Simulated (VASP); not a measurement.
A run of VASP 6.6.1 is set up as follows.

INCAR

```
SYSTEM = Hf2S
ALGO = Normal
AMIX = 0.1
AMIX_MAG = 0.4
BMIX = 1E-4
BMIX_MAG = 1E-4
DIPOL = 0.5 0.5 0.500
EDIFF = 1E-6
ENCUT = 450
GGA = PS
GGA_COMPAT = .False.
IDIPOL = 3
ISIF = 2
ISMEAR = 0
KPAR = 4
LASPH = .True.
LCHARG = .False.
LDIPOL = .True.
LREAL = .False.
LWAVE = .False.
NBANDS = 64
NELM = 300
NELMDL = -8
PREC = Accurate
SIGMA = 0.1
```

The input KPOINTS:

```
k-points
0
Gamma
  12 12 1
  0 0 0
```

POSCAR

```
Hf2S
1.0
    3.3465310250      0.0000000000      0.0000000000
   -1.6732655125      2.8981808822      0.0000000000
    0.0000000000      0.0000000000     35.9633760191
Hf S
8 4
Direct
    0.3333333333      0.6666666667      0.2085454935
    0.3333333333      0.6666666667      0.3049497425
    0.6666666667      0.3333333333      0.3707137482
    0.6666666667      0.3333333333      0.4671179972
    0.3333333333      0.6666666667      0.5328820028
    0.3333333333      0.6666666667      0.6292862518
    0.6666666667      0.3333333333      0.6950502575
    0.6666666667      0.3333333333      0.7914545065
    0.0000000000      0.0000000000      0.2567476180
    0.0000000000      0.0000000000      0.4189158727
    0.0000000000      0.0000000000      0.5810841273
    0.0000000000      0.0000000000      0.7432523820
```

Potentials or basis: VASP PAW PBE potentials, release 64 (Hf_pv, S).

The run is started by

```bash
$ cat potpaw_PBE.64/Hf_pv/POTCAR potpaw_PBE.64/S/POTCAR > POTCAR
$ mpirun -np 4 vasp_std > vasp.out
```

(1) What does it give for the band gap on the k mesh?

(2) Estimate the largest force.

## Answers

(1) zero (bands 52 and 53 overlap by 0.77 eV).

(2) 0.397 eV/Å.

Caveat: the PAW data sets were made with another functional, which shifts forces and pressure a little; spin-orbit coupling is left out, which moves the levels of the heavy elements.

Time and hardware: the PBEsol single point behind this (12 atoms in its input) needed 29 min (wall time) on 4 MPI ranks of Intel Xeon Platinum 8559C (Emerald Rapids). The host was shared with other jobs.
